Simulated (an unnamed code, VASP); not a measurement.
# Two plane-wave programs on Sb

INCAR

```
SYSTEM = Sb
ALGO     = Normal         ! electronic algorithm
EDIFF    = 1E-6           ! SCF threshold, eV
ENCUT    = 500            ! plane-wave cutoff, eV
GGA      = PS             ! functional
GGA_COMPAT= .FALSE.      
ISIF     = 2              ! what is computed and relaxed
ISMEAR   = 0              ! smearing method
LASPH    = .TRUE.         ! aspherical terms in the spheres
LCHARG   = .FALSE.        ! write CHGCAR
LREAL    = .FALSE.        ! projectors in reciprocal space
LWAVE    = .FALSE.        ! write WAVECAR
NBANDS   = 12             ! bands
NELM     = 120            ! most SCF steps
PREC     = Accurate       ! precision mode
SIGMA    = 0.15           ! smearing width, eV
```

KPOINTS

```
k-points
0
G
  12 12 12
  0 0 0
```

POSCAR

```
Sb
1.0
    2.1506003320      1.2416496806      3.7440000000
   -2.1506003320      1.2416496806      3.7440000000
    0.0000000000     -2.4832993611      3.7440000000
Sb
2
Direct
    0.1612969738      0.2659189236      0.2136079487
    0.7663600000      0.7663600000      0.7663600000
```

Input for the unnamed code:

```yaml
crystal:
  lattice:
    - [2.150600332, 1.2416496806, 3.744]
    - [-2.150600332, 1.2416496806, 3.744]
    - [0.0, -2.4832993611, 3.744]
  atoms:
    - { symbol: Sb, position: [0.1612969738, 0.2659189236, 0.2136079487] }
    - { symbol: Sb, position: [0.76636, 0.76636, 0.76636] }
basis:
  ecutwfc: 420
kpoints:
  mp_grid: { grid: [12, 12, 12] }
hamiltonian:
  xc: pbesol
scf:
  occupations: { method: gaussian, width: 0.15 }
output:
  forces: true
  stress: true
  eigenvalues: true
```

Alike in both runs: task single point; functional PBEsol; k mesh 12 × 12 × 12; occupations gaussian, width 0.15 eV; no spin polarisation.

|  | VASP | unnamed code |
| --- | --- | --- |
| version | VASP 6.6.1 | unnamed code |
| potentials or method | VASP PAW PBE potentials, release 64 (Sb) | scalar-relativistic, plane waves, PAW |
| plane-wave cutoff (eV) | 500 | 420 |
| valence electrons in the cell | 10 | 30 |

The unnamed code gave:

| Property | Result |
| --- | --- |
| gap on the k mesh at the Fermi level (eV) | none |
| pressure (GPa) | 5.3 |
| traceless stress, the component that is largest in VASP (GPa) | 4.66 |
| rms of the force components (eV/Å) | 1.342 |

Q: Estimate VASP's values.

A: gap on the k mesh at the Fermi level (eV): none; pressure (GPa): 5.7; traceless stress, the component that is largest in VASP (GPa): 4.82; rms of the force components (eV/Å): 1.406.

VASP's potentials were made for PBE, not for PBEsol. Atom by atom the forces differ by 0.065 eV/Å (rms over components). A gap of «none» marks a metal or a gap that the smearing closes. The functional is the same, so the differences come from potentials, cutoffs and numerics. VASP's potentials hold 10 valence electrons a cell and the unnamed code's 30, so a difference there can come from the potentials and not from the codes.

Neither program's run includes spin-orbit coupling.

Time and hardware:

- unnamed code: 51 s of wall time on 1 thread of an Arm Neoverse V1, started by `dft run input.yaml --threads 1 --pin off --max-ram 2560MiB --backend cpu --events-out ev --progress --plain --runs-dir out`.

Each run was timed once on a shared host, so it is rough. A time includes anything else that the run computed. The unnamed code was a development build. These times show the scale of the cost.
